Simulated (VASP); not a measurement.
A run of VASP 6.6.1:

The input INCAR:

```
PREC = Accurate ; ENCUT = 600
EDIFF = 1E-7 ; ISMEAR = 0
SIGMA = 0.2 ; LREAL = F
LASPH = T ; NELM = 120
ALGO = Normal ; ISIF = 3
LWAVE = F ; LCHARG = F
GGA = PE ; IBRION = 2
NSW = 36 ; EDIFFG = -0.08
GGA_COMPAT = F ; NELMIN = 4
```

KPOINTS

```
Automatic mesh
0
Gamma
  7 7 7
```

File POSCAR:

```
AlC
1.0
    0.0000000000      2.2989283000      2.2989283000
    2.2989283000      0.0000000000      2.2989283000
    2.2989283000      2.2989283000      0.0000000000
Al C
1 1
Direct
    0.0000000000      0.0000000000      0.0000000000
    0.2500000000      0.2500000000      0.2500000000
```

Potentials or basis: VASP PAW PBE potentials, release 64 (Al, C).

The run is started by

```bash
$ cat potpaw_PBE.64/Al/POTCAR potpaw_PBE.64/C/POTCAR > POTCAR
$ mpirun -np 1 vasp_std > vasp.out
```

Hardware: 1 thread of Intel Xeon 8481C, with other jobs on the host.

Task: Estimate the wall time of this run.

Result: Run time: 11 s on 1 thread of Intel Xeon 8481C (shared host), peak memory 0.15 GiB. Counts: scf iterations 26, k points 20, ion steps 3.
